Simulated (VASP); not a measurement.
# SiB (Cmcm) in VASP: further runs

SiB is run at these levels: PBE; tasks: relaxation of cell and atoms, single point.

Everything below comes from runs of VASP 6.6.1. Logs are shortened: lines on timing, memory, paths and dates and some standing lists are left out, and cuts for length are marked.

## (1) The cell of the first run

The structure is orthorhombic, space group Cmcm (No. 63). The conventional cell has a = 3.220 Å, b = 8.520 Å, c = 3.180 Å, α = 90.00°, β = 90.00°, γ = 90.00°. Si (site symmetry m2m) has 7 B at 2.38 to 2.50 Å and 10 Si at 2.87 to 3.22 Å within 3.3 Å. B (site symmetry m2m) has 2 B at 1.89 Å and 7 Si at 2.38 to 2.50 Å within 2.6 Å.

## (2) Relaxation of cell and atoms, PBE

The input, INCAR:

```
PREC = Accurate ; ENCUT = 500
EDIFF = 1E-7 ; ISMEAR = 0
SIGMA = 0.2 ; LREAL = F
LASPH = T ; NELM = 120
ALGO = Normal ; ISIF = 3
LWAVE = F ; LCHARG = F
GGA = PE ; IBRION = 2
NSW = 36 ; EDIFFG = -0.08
GGA_COMPAT = F ; NELMIN = 4
```

The input, KPOINTS:

```
regular mesh
0
Gamma
  6 6 6
```

The input, POSCAR:

```
SiB
1.0
    1.6100000000     -4.2600000000      0.0000000000
    1.6100000000      4.2600000000      0.0000000000
    0.0000000000      0.0000000000      3.1800000000
Si B
2 2
Direct
    0.1460000000      0.8540000000      0.2500000000
    0.8540000000      0.1460000000      0.7500000000
    0.5600000000      0.4400000000      0.7500000000
    0.4400000000      0.5600000000      0.2500000000
```

Potentials or basis: VASP PAW PBE potentials, release 64 (Si, B).

Started as:

```sh
$ cat potpaw_PBE.64/Si/POTCAR potpaw_PBE.64/B/POTCAR > POTCAR
$ mpirun -np 1 vasp_std > vasp.out
```

OUTCAR:

```text
PREC = Accurate
   ENCUT = 500
   EDIFF = 1E-7
   ISMEAR = 0
   LREAL = F
   LASPH = T
   NELM = 120
   ISIF = 3
   GGA = PE
   IBRION = 2
   NSW = 36
   EDIFFG = -0.08
   NELMIN = 4

 ion  position               nearest neighbor table
   1  0.146  0.854  0.250-   3 2.38   3 2.38   3 2.38   3 2.38   4 2.38   4 2.38   4 2.50   2 2.87
                             2 2.87   2 2.87   2 2.87   2 2.95   2 2.95
   2  0.854  0.146  0.750-   4 2.38   4 2.38   4 2.38   4 2.38   3 2.38   3 2.38   3 2.50   1 2.87
                             1 2.87   1 2.87   1 2.87   1 2.95   1 2.95
   3  0.560  0.440  0.750-   4 1.89   4 1.89   1 2.38   1 2.38   1 2.38   1 2.38   2 2.38   2 2.38
                             2 2.50
   4  0.440  0.560  0.250-   3 1.89   3 1.89   2 2.38   2 2.38   2 2.38   2 2.38   1 2.38   1 2.38
                             1 2.50

  LATTYP: Found a base centered orthorhombic cell.
 ALAT       =     3.2200000000
 B/A-ratio  =     2.6459627329
 C/A-ratio  =     0.9875776398

  Lattice vectors:

 A1 = (   1.6100000000,  -4.2600000000,   0.0000000000)
 A2 = (   1.6100000000,   4.2600000000,   0.0000000000)
 A3 = (   0.0000000000,   0.0000000000,   3.1800000000)

Analysis of symmetry for initial positions (statically):
=====================================================================
 Subroutine PRICEL returns:
 Original cell was already a primitive cell.

 Routine SETGRP: Setting up the symmetry group for a
 base centered orthorhombic supercell.

 Subroutine GETGRP returns: Found  8 space group operations
 (whereof  4 operations were pure point group operations)
 out of a pool of  8 trial point group operations.

The static configuration has the point symmetry C_2h.
 The point group associated with its full space group is D_2h.

Analysis of symmetry for dynamics (positions and initial velocities):
=====================================================================
 Subroutine PRICEL returns:
 Original cell was already a primitive cell.

 Routine SETGRP: Setting up the symmetry group for a
 base centered orthorhombic supercell.

 Subroutine GETGRP returns: Found  8 space group operations
 (whereof  4 operations were pure point group operations)
 out of a pool of  8 trial point group operations.

The dynamic configuration has the point symmetry C_2h.
 The point group associated with its full space group is D_2h.

 Subroutine INISYM returns: Found  8 space group operations
 (whereof  4 operations are pure point group operations),
 and found     1 'primitive' translations

----------------------------------------------------------------------------------------

                                     Primitive cell

  volume of cell :      43.6207

  direct lattice vectors                    reciprocal lattice vectors
     1.610000000 -4.260000000  0.000000000     0.310559006 -0.117370892  0.000000000
     1.610000000  4.260000000  0.000000000     0.310559006  0.117370892  0.000000000
     0.000000000  0.000000000  3.180000000     0.000000000  0.000000000  0.314465409

  length of vectors
     4.554086077  4.554086077  3.180000000     0.331998227  0.331998227  0.314465409

  position of ions in fractional coordinates (direct lattice)
     0.146000000  0.854000000  0.250000000
     0.854000000  0.146000000  0.750000000
     0.560000000  0.440000000  0.750000000
     0.440000000  0.560000000  0.250000000

  ion indices of the primitive-cell ions
   primitive index   ion index
                 1           1
                 2           2
                 3           3
                 4           4

----------------------------------------------------------------------------------------

 KPOINTS: regular mesh

Automatic generation of k-mesh.
 Grid dimensions read from file:
 generate k-points for:    6    6    6

 Generating k-lattice:

  Cartesian coordinates                     Fractional coordinates (reciprocal lattice)
     0.051759834 -0.019561815  0.000000000     0.166666667  0.000000000  0.000000000
     0.051759834  0.019561815  0.000000000     0.000000000  0.166666667  0.000000000
     0.000000000  0.000000000  0.052410901     0.000000000  0.000000000  0.166666667

  Length of vectors
     0.055333038  0.055333038  0.052410901

  Shift w.r.t. Gamma in fractional coordinates (k-lattice)
     0.000000000  0.000000000  0.000000000

 Subroutine IBZKPT returns following result:
 ===========================================

 Found     52 irreducible k-points:

 Following reciprocal coordinates:
            Coordinates               Weight
  0.000000  0.000000  0.000000      1.000000
  0.166667  0.000000  0.000000      4.000000
  0.333333  0.000000  0.000000      4.000000
  0.500000  0.000000  0.000000      2.000000
  0.166667  0.166667  0.000000      2.000000
  0.333333  0.166667  0.000000      4.000000
[... 16 lines left out ...]
  0.333333  0.333333  0.166667      4.000000
  0.500000  0.333333  0.166667      8.000000
 [... further k-points ...]
   k-points           NKPTS =     52   k-points in BZ     NKDIM =     52   number of bands    NBANDS=     11
   number of dos      NEDOS =    301   number of ions     NIONS =      4
   total plane-waves  NPLWV =  31104
   dimension x,y,z NGX =    36 NGY =   36 NGZ =   24
   dimension x,y,z NGXF=    72 NGYF=   72 NGZF=   48
   ions per type =               2   2
   NGX,Y,Z   is equivalent  to a cutoff of  13.14, 13.14, 12.55 a.u.
   NGXF,Y,Z  is equivalent  to a cutoff of  26.28, 26.28, 25.09 a.u.
 SYSTEM =  unknown system
   PREC   = accura    normal or accurate (medium, high low for compatibility)
   ISTART =      0    job   : 0-new  1-cont  2-samecut
   ICHARG =      2    charge: 1-file 2-atom 10-const
   ISPIN  =      1    spin polarized calculation?
   LNONCOLLINEAR =      F non collinear calculations
   LSORBIT =      F    spin-orbit coupling
   LASPH  =      T    aspherical Exc in radial PAW
   ENCUT  =  500.0 eV  36.75 Ry    6.06 a.u.   8.30  8.30  5.80*2*pi/ulx,y,z
   NELM   =    120;   NELMIN=  4; NELMDL= -5     # of ELM steps
   EDIFF  = 0.1E-06   stopping-criterion for ELM
   LREAL  =      F    real-space projection
   EDIFFG = -.8E-01   stopping-criterion for IOM
   NSW    =     36    number of steps for IOM
   IBRION =      2    ionic relax: 0-MD 1-quasi-New 2-CG
   NFREE  =      1    steps in history (QN), initial steepest desc. (CG)
   ISIF   =      3    stress and relaxation
   ISYM   =      2    0-nonsym 1-usesym 2-fastsym
   POTIM  = 0.5000    time-step for ionic-motion
   TEBEG  =    0.0;   TEEND  =   0.0 temperature during run
   PSTRESS=    0.0 pullay stress
   NELECT =      14.0000    total number of electrons
   NUPDOWN=      -1.0000    fix difference up-down
   EMIN   =  10.00;   EMAX   =-10.00  energy-range for DOS
   EFERMI =   0.00;   METHOD = LEGACY
   ISMEAR =     0;   SIGMA  =   0.20  broadening in eV -4-tet -1-fermi 0-gaus
   EFERMI_NEDOS =   21; number of points for ismear=-14 and -15
   IALGO  =     38    algorithm
   IMIX   =      4    mixing-type and parameters
     AMIX     =   0.40;   BMIX     =  1.00
     AMIX_MAG =   1.60;   BMIX_MAG =  1.00
  volume/ion in A,a.u.               =      10.91        73.59
  Fermi-wavevector in a.u.,A,eV,Ry     =   1.120865  2.118128 17.093521  1.256338
  Thomas-Fermi vector in A             =   2.257515
   LORBIT       =      0    0 simple, 1 ext, 2 COOP (PROOUT), +10 PAW based schemes
   GGA     = PE    functional components
   LHFCALC =     F    Hartree Fock is set to
   AEXX    =    0.0000 exact exchange contribution
   IVDW    =     0    specifies the selected vdW correction
   LEPSILON=     F    determine dielectric tensor
   LRPA    =     F    only Hartree local field effects (RPA)
 conjugate gradient relaxation of ions
 non-spin polarized calculation
 Gauss-broadening in eV      SIGMA  =   0.20
  energy-cutoff  :      500.00
  volume of cell :       43.62
 maximum number of plane-waves:      1124
 NGX is ok and might be reduce to    36

--------------------------------------- Ionic step        1  -------------------------------------------

 number of electron      14.0000000 magnetization

 Free energy of the ion-electron system (eV)
  ---------------------------------------------------
  ext. energy  EPLUGINS =         0.00000000
  ---------------------------------------------------
  free energy    TOTEN  =       -20.89888793 eV

  energy without entropy =      -20.86881204  energy(sigma->0) =      -20.88384998

------------------------ aborting loop because EDIFF is reached ----------------------------------------

  FORCE on cell =-STRESS in cart. coord.  units (eV):
  Direction    XX          YY          ZZ          XY          YZ          ZX
  --------------------------------------------------------------------------------------
  -------------------------------------------------------------------------------------
  Total       -0.6166491     -2.2116448     -5.3915571      0.0000000     -0.0000000      0.0000000
  in kB      -22.6493699    -81.2331641   -198.0305540      0.0000000     -0.0000000      0.0000000
  external PRESSURE =    -100.6376960 kB  Pullay stress =       0.0000000 kB
[... 95 lines left out ...]
  FREE ENERGIE OF THE ION-ELECTRON SYSTEM (eV)
  ---------------------------------------------------
  free  energy   TOTEN  =       -21.1383754124 eV

  energy  without entropy=      -21.1043009502  energy(sigma->0) =      -21.12133818

 E-fermi :  10.0130     XC(G=0): -11.6742

 val. band max:        9.9962051294   @ k =  -0.3333   0.1667   0.3333
 cond. band min:      10.0602646875   @ k =   0.3333   0.3333   0.5000
 fundamental gap:      0.0640595581
 Fermi energy:        10.0130399797

 k-point     1 :       0.0000    0.0000    0.0000
  band No.  band energies     occupation
      1      -5.6844      2.00000
      2       2.4369      2.00000
      3       2.8828      2.00000
      4       5.7892      2.00000
      5       6.9009      2.00000
      6       6.9526      2.00000
      7       8.1903      2.00000
      8       8.6393      2.00000
      9      12.0876      0.00000
     10      14.7001      0.00000
     11      16.3298      0.00000
[... 310 lines left out ...]
  band No.  band energies     occupation
      1      -3.4690      2.00000
      2      -2.0617      2.00000
      3       2.3451      2.00000
      4       5.7142      2.00000
      5       7.0092      2.00000
      6       9.4114      1.99998
      7       9.7217      1.96060
      8      11.1978      0.00000
      9      12.3534      0.00000
     10      12.9511      0.00000
     11      15.0623      0.00000

 [... further k-points ...]

[... ionic steps 4 to 19 ...]

--------------------------------------- Ionic step       20  -------------------------------------------

 number of electron      14.0000000 magnetization

------------------------ aborting loop because EDIFF is reached ----------------------------------------
[... 71 lines left out ...]
--------------------------------------- Ionic step       22  -------------------------------------------

 number of electron      14.0000000 magnetization

 Free energy of the ion-electron system (eV)
  ---------------------------------------------------
  ext. energy  EPLUGINS =         0.00000000
  ---------------------------------------------------
  free energy    TOTEN  =       -21.48905635 eV

  energy without entropy =      -21.46613455  energy(sigma->0) =      -21.47759545

 E-fermi :   9.8874     XC(G=0): -11.6422

 val. band max:        9.8528727300   @ k =   0.3333   0.3333   0.3333
 cond. band min:       9.9032785346   @ k =   0.3333   0.3333   0.1667
 fundamental gap:      0.0504058046
 Fermi energy:         9.8873926347

 k-point     1 :       0.0000    0.0000    0.0000
  band No.  band energies     occupation
      1      -5.7049      2.00000
      2       3.3689      2.00000
      3       3.9264      2.00000
      4       4.6997      2.00000
      5       6.5673      2.00000
      6       6.5691      2.00000
      7       6.7278      2.00000
      8       7.0832      2.00000
      9      12.2353      0.00000
     10      14.8221      0.00000
     11      17.5307      0.00000
[... 353 lines left out ...]
  FREE ENERGIE OF THE ION-ELECTRON SYSTEM (eV)
  ---------------------------------------------------
  free  energy   TOTEN  =       -21.4890563459 eV

  energy  without entropy=      -21.4661345506  energy(sigma->0) =      -21.47759545

 reached required accuracy - stopping structural energy minimisation
```

Wall time 5.2 min (1 thread of Intel Xeon (Emerald Rapids), shared host); peak memory 0.18 GiB.

Results:

```yaml
Free_energy: -21.4891 eV
Relaxed_volume: 10.36 Å³/atom
Relaxed_cell: a = 4.164 Å, b = 4.164 Å, c = 2.945 Å, α = 90.00°, β = 90.00°, γ = 125.79°
Space_group_after_relaxing_to_0.1_Å: Cmcm (No. 63)
Energy_gained_by_relaxing: 147.5 meV/atom
Ionic_steps: 22
Pressure_after_relaxing: 0.4 GPa
Largest_force_after_relaxing: 0.079 eV/Å
Band_gap_on_the_k_mesh: zero (bands 7 and 8 overlap by 6.02 eV)
```

Forces on the atoms (eV/Å):
```
Si   0.000  0.002  0.000
Si   0.000 -0.002  0.000
B    0.000 -0.079  0.000
B    0.000  0.079  0.000
```

The path:
| step | energy change (eV) | largest force (eV/Å) | pressure (GPa) | volume (Å³) |
| --- | --- | --- | --- | --- |
| 1 | 0.0000 | 0.3329 | -10.06 | 43.62 |
| 2 | -0.2395 | 0.5186 | 2.78 | 39.40 |
| 3 | -0.2395 | 0.5207 | 2.91 | 39.37 |
| 4 | -0.3010 | 0.4358 | 1.35 | 39.69 |
| 5 | -0.3178 | 0.3184 | 0.87 | 39.91 |
| 6 | -0.3645 | 0.2868 | -0.43 | 40.26 |
| 7 | -0.3918 | 0.1822 | -1.17 | 40.60 |
| 8 | -0.4103 | 0.3783 | -0.75 | 41.25 |
| 9 | -0.4528 | 0.5727 | 0.66 | 41.40 |
| 10 | -0.4749 | 0.7791 | 1.79 | 41.46 |
| 11 | -0.4491 | 1.3389 | 4.73 | 41.53 |
| 12 | -0.4826 | 0.9293 | 2.52 | 41.49 |
| 13 | -0.5191 | 0.9028 | 2.37 | 41.85 |
| 14 | -0.5224 | 0.8468 | 2.36 | 41.98 |
| 15 | -0.5514 | 0.5699 | 0.86 | 42.28 |
| 16 | -0.5677 | 0.2052 | -1.12 | 42.75 |
| 17 | -0.5722 | 0.1925 | -0.95 | 42.60 |
| 18 | -0.5807 | 0.1451 | -0.37 | 42.15 |
| 19 | -0.5768 | 0.2050 | 1.17 | 41.25 |
| 20 | -0.5822 | 0.1708 | 0.13 | 41.83 |
| 21 | -0.5869 | 0.1422 | 0.20 | 41.68 |
| 22 | -0.5902 | 0.0788 | 0.39 | 41.42 |

Final structure:
```xyz
4
Lattice="1.8974 -3.7071 0.0000 1.8974 3.7071 0.0000 0.0000 0.0000 2.9446" Properties=species:S:1:pos:R:3 pbc="T T T"
Si    1.8974    2.5487    0.7361
Si    1.8974   -2.5487    2.2084
B     1.8974   -0.4389    2.2084
B     1.8974    0.4389    0.7361
```

Levels at points of the mesh, in eV from the Fermi level:
| k point | band 4 | band 5 | band 6 | band 7 | band 8 | band 9 | band 10 | band 11 |
| --- | --- | --- | --- | --- | --- | --- | --- | --- |
| (0.00, 0.00, 0.00) | -5.19 | -3.32 | -3.32 | -3.16 | -2.80 | 2.35 | 4.93 | 7.64 |
| (0.50, 0.00, 0.00) | -7.64 | -2.24 | 0.19 | 2.38 | 2.88 | 3.83 | 4.23 | 4.76 |
| (0.50, 0.50, 0.00) | -5.51 | -2.38 | -0.22 | 2.16 | 3.12 | 3.34 | 3.37 | 3.77 |
| (0.00, 0.00, 0.50) | -4.46 | -1.27 | -1.27 | -0.62 | -0.62 | 0.18 | 0.71 | 0.71 |
| (0.50, 0.00, 0.50) | -8.35 | -5.02 | -5.02 | -2.81 | -2.81 | 4.40 | 4.40 | 6.74 |
| (0.50, 0.50, 0.50) | -8.88 | -2.91 | -2.91 | -1.93 | -1.93 | 3.46 | 3.46 | 6.02 |

Caveat: the relaxation stopped at a loose force limit of 0.08 eV/Å, so its end isn't a converged minimum.

## (3) Single point, PBE

This run uses another cell than the first one, of 9.97 Å³/atom.

The input, INCAR:

```
PREC     = Accurate       # precision mode
ENCUT    = 500            # plane-wave cutoff, eV
EDIFF    = 1E-6           # SCF threshold, eV
ISMEAR   = 0              # smearing method
SIGMA    = 0.2            # smearing width, eV
LREAL    = F              # projectors in reciprocal space
LASPH    = T              # aspherical terms in the spheres
NELM     = 120            # most SCF steps
ALGO     = Normal         # electronic algorithm
ISIF     = 2              # what is computed and relaxed
LWAVE    = F              # write WAVECAR
LCHARG   = T              # write CHGCAR
GGA      = PE             # functional
LELF     = T              # ELF
LVHAR    = T            
NBANDS   = 15             # bands
GGA_COMPAT= F
```

The input, KPOINTS:

```
Automatic mesh
0
Gamma
  6 6 6
```

The input, POSCAR:

```
SiB
1.0
    1.6808126298     -3.9854760874      0.0000000000
    1.6808126298      3.9854760874      0.0000000000
    0.0000000000      0.0000000000      2.9778859797
Si B
2 2
Direct
    0.6594689075      0.3405310925      0.7500000000
    0.3405310925      0.6594689075      0.2500000000
    0.0616870129      0.9383129871      0.2500000000
    0.9383129871      0.0616870129      0.7500000000
```

Potentials or basis: VASP PAW PBE potentials, release 64 (Si, B).

Started as:

```sh
$ cat potpaw_PBE.64/Si/POTCAR potpaw_PBE.64/B/POTCAR > POTCAR
$ mpirun -np 1 vasp_std > vasp.out
```

Run time: 24 s. Hardware: 1 thread of Intel Xeon 8481C, shared host; peak memory 0.17 GiB.

It converged, with:

```
Free energy            : -21.3149 eV
Pressure               : 0.2 GPa
Largest force          : 0.066 eV/Å
Band gap on the k mesh : zero (bands 7 and 8 overlap by 6.39 eV)
```

Forces on the atoms (eV/Å):
```
Si   0.000 -0.066  0.000
Si   0.000  0.066  0.000
B    0.000  0.022  0.000
B    0.000 -0.022  0.000
```

Stress tensor (GPa, compression positive):
```
 0.20  0.00  0.00
 0.00  0.50  0.00
 0.00  0.00 -0.03
```

Levels at points of the mesh, in eV from the Fermi level:
```
           k point  band 5  band 6  band 7  band 8  band 9  band 10
(0.00, 0.00, 0.00)   -3.70   -2.36   -0.85   -0.73    1.50     4.61
(0.50, 0.00, 0.00)   -2.32   -1.29    0.65    2.59    3.96     4.31
(0.50, 0.50, 0.00)   -2.64   -0.71    0.67    2.02    2.68     3.50
(0.00, 0.00, 0.50)   -2.40   -2.40   -0.57   -0.57    1.69     1.69
(0.50, 0.00, 0.50)   -5.56   -5.56   -3.62   -3.62    2.80     2.80
(0.50, 0.50, 0.50)   -1.77   -1.77    0.65    0.65    3.62     3.62
```

The gap in the log of VASP goes by the Fermi energy; the results here count the filled bands.